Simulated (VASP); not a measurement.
GaAs: single point with r2SCAN

GaAs:

```
CELL_PARAMETERS angstrom
-0.02701 2.83440 2.83440
2.83440 -0.02701 2.83440
2.83440 2.83440 -0.02701
ATOMIC_POSITIONS crystal
Ga 0.99940 0.99940 0.99940
As 0.25060 0.25060 0.25060
```

This cell differs from its parent crystal: epitaxial 111 strain +1.0%.

| Quantity | Value |
| --- | --- |
| Program | VASP 6.6.1 |
| Task | single point |
| Functional | r2SCAN |
| Potentials or basis | VASP PAW PBE potentials, release 64 (Ga_d, As) |
| Cutoff | 520 eV |
| k mesh | 8 × 8 × 8 |
| Occupations | gaussian, width 0.01 eV |
| Spin | no spin polarisation |

| Item | Value |
| --- | --- |
| Pressure | -1.0 GPa |
| Band gap on the k mesh | 0.75 eV |

Stress tensor (GPa, compression positive):
```
-0.97  0.56  0.56
 0.56 -0.97  0.56
 0.56  0.56 -0.97
```

Levels at points of the mesh, in eV from the valence-band top:
```
           k point  band 6  band 7  band 8  band 9  band 10  band 11  band 12  band 13
(0.00, 0.00, 0.00)  -13.11   -0.10   -0.10    0.00     0.75     3.92     3.92     4.08
(0.50, 0.00, 0.00)  -11.35   -6.77   -1.22   -1.17     1.27     4.91     4.97     8.22
(0.50, 0.50, 0.00)  -10.59   -6.95   -2.82   -2.71     1.70     1.92    10.56    10.63
(0.50, 0.50, 0.50)  -11.28   -6.73   -1.28   -1.28     1.09     4.85     4.85     8.11
```

Wall time 120 s on 1 thread of Intel(R) Xeon(R) Platinum 8375C CPU @ 2.90GHz (Ice Lake), with other jobs on the host, peak memory 0.2 GiB.

Caveat: the cell differs from its parent crystal (epitaxial 111 strain +1.0%); semilocal functionals underestimate gaps, and a narrow one can read as zero; the PAW data sets were made with another functional, which shifts forces and pressure a little. A k mesh can miss the band edges.
